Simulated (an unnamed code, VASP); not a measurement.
Te: VASP beside the unnamed code

```xyz
4
Lattice="3.8792 0.0000 0.0000 -1.9396 3.3595 0.0000 0.0000 0.0000 6.5847" Properties=species:S:1:pos:R:3 pbc="T T T"
Te    0.0000    0.0000    4.0191
Te    0.0000    0.0000    2.5656
Te    0.0000    2.2396    0.0000
Te    1.9396    1.1198    0.0000
```

Alike in both runs: task relaxation of cell and atoms; functional PBE; k mesh 6 × 6 × 4; occupations gaussian, width 0.1 eV; no spin polarisation.

|  | VASP | unnamed code |
| --- | --- | --- |
| version | VASP 6.6.1 | unnamed code |
| potentials or method | VASP PAW PBE potentials, release 64 (Te), cutoff 500 eV | scalar-relativistic, plane waves, PAW |
| valence electrons in the cell | 24 | 64 |

|  | VASP | unnamed code | unnamed code less VASP |
| --- | --- | --- | --- |
| gap on the k mesh at the Fermi level, each at its own relaxed structure (eV) | none | none | - |
| relaxed volume (Å³/atom) | 37.91 | 39.24 | +1.326 |
| relaxed cell length with the largest relative difference (Å) | 6.087 | 6.340 | +0.2533 |

A gap of «none» marks a metal or a gap that the smearing closes. VASP's potentials hold 24 valence electrons a cell and the unnamed code's 64, so a difference there can come from the potentials and not from the codes.

Neither program's run includes spin-orbit coupling. Noted on VASP's run: the volume moved by over 15 %.

Cost of the runs:

- unnamed code: 125 s of wall time on 1 thread of an Intel Xeon at 2.7 GHz, started by `dft run input.yaml --threads 1 --pin off --max-ram 2560MiB --backend cpu --events-out ev --progress --plain --runs-dir out`.

Each time is that of a single run on a host shared with other jobs, which can slow it. The unnamed code's time covers its whole relaxation, of 18 steps. The unnamed code was a development build. These times show the scale of the cost.
